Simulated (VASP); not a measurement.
Wanted: the native input for a VASP 6.6.1 run.

```
Task                   : relaxation of volume and atoms at fixed shape
Functional             : LDA
Potentials or basis    : VASP PAW LDA potentials, release 64 (S, Te, Pb_d)
Cutoff                 : 500 eV
k mesh                 : 4 × 4 × 4
Occupations            : fermi-dirac, width 0.02 eV
Spin                   : no spin polarisation
Dipole correction      : no
Further INCAR settings : ALGO = Normal; EDIFF = 1e-07; IBRION = 2; EDIFFG = -0.03; NSW = 50; ISIF = 8
```

The structure of TePb4S3 lies in POSCAR:

```
TePb4S3
1.0
    6.0625000000      0.0000000000      0.0000000000
    0.0000000000      6.0625000000      0.0000000000
    0.0000000000      0.0000000000      6.0625000000
S Te Pb
3 1 4
Direct
    0.0000000000      0.0000000000      0.0000000000
    0.0000000000      0.5000000000      0.5000000000
    0.5000000000      0.0000000000      0.5000000000
    0.5000000000      0.5000000000      0.0000000000
    0.5000000000      0.5000000000      0.5000000000
    0.0000000000      0.0000000000      0.5000000000
    0.0000000000      0.5000000000      0.0000000000
    0.5000000000      0.0000000000      0.0000000000
```

These files were run (other wordings do the same):

INCAR

```
SYSTEM = TePb4S3
  PREC = Accurate
  ENCUT = 500
  EDIFF = 1E-7
  ISMEAR = -1
  SIGMA = 0.02
  LREAL = .FALSE.
  LASPH = .TRUE.
  NELM = 120
  ALGO = Normal
  ISIF = 8
  LWAVE = .FALSE.
  LCHARG = .FALSE.
  IBRION = 2
  NSW = 50
  EDIFFG = -0.03
  GGA_COMPAT = .FALSE.
  NELMIN = 4
```

KPOINTS

```
regular mesh
0
G
  4 4 4
  0 0 0
```

Potentials or basis: VASP PAW LDA potentials, release 64 (S, Te, Pb_d).

Launch:

```sh
$ cat potpaw_LDA.64/S/POTCAR potpaw_LDA.64/Te/POTCAR potpaw_LDA.64/Pb_d/POTCAR > POTCAR
$ mpirun -np 1 vasp_std > vasp.out
```

Results of the run:

The relaxed volume is 27.00 Å³/atom. The relaxed cell is a = 6.000 Å, b = 6.000 Å, c = 6.000 Å, α = 90.00°, β = 90.00°, γ = 90.00° and the space group after relaxing (to 0.1 Å) is Pm-3m (No. 221). The energy gained by relaxing is 4.6 meV/atom. The ionic steps are 3. The pressure after relaxing is 0.0 GPa and the band gap on the k mesh is 0.21 eV.

Caveat: spin-orbit coupling is left out, which moves the levels of the heavy elements.

Run time: 4.9 min on 1 thread of Oxide Virtual Turin-like Processor (shared host), peak memory 0.28 GiB.
